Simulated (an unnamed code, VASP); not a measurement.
Two plane-wave programs on C

```xyz
2
Lattice="1.2325 0.7116 3.3614 -1.2325 0.7116 3.3614 0.0000 -1.4232 3.3614" Properties=species:S:1:pos:R:3 pbc="T T T"
C     0.0000   -0.0600    1.7750
C     0.0000    0.0600    8.3092
```

Change from the starting cell: mode 4 frozen in at +0.095 Å and mode 6 at -0.060 Å (largest displacements).

Alike in both runs: task single point; functional PBE; dispersion D3(BJ); k mesh 15 × 15 × 15; occupations gaussian, width 0.05 eV; no spin polarisation.

|  | VASP | unnamed code |
| --- | --- | --- |
| version | VASP 6.6.1 | unnamed code |
| potentials or method | VASP PAW PBE potentials, release 64 (C) | scalar-relativistic, plane waves, PAW |
| plane-wave cutoff (eV) | 520 | 520 |
| valence electrons in the cell | 8 | 8 |

The unnamed code gave:

| Quantity | Value |
| --- | --- |
| gap on the k mesh at the Fermi level (eV) | 0.04 |
| least direct gap on the mesh (eV) | 0.54 |
| pressure (GPa) | 5.0 |
| traceless stress, the component that is largest in VASP (GPa) | 17.46 |
| rms of the force components (eV/Å) | 4.298 |

Q: Estimate VASP's values.

A: gap on the k mesh at the Fermi level (eV): 0.04; least direct gap on the mesh (eV): 0.54; pressure (GPa): 5.3; traceless stress, the component that is largest in VASP (GPa): 17.89; rms of the force components (eV/Å): 4.307.

Atom by atom the forces differ by 0.013 eV/Å (rms over components).

Run times:

- unnamed code: 4.8 s of wall time on 1 thread of an AMD EPYC 9R45 (Zen 5), started by `dft run input.yaml --threads 1 --pin off --max-ram 2048MiB --backend cpu --events-out ev --progress --plain --runs-dir out`.

Each time is that of a single run on a host shared with other jobs, which can slow it. A time includes anything else that the run computed. The unnamed code was a development build. These times show the scale of the cost.
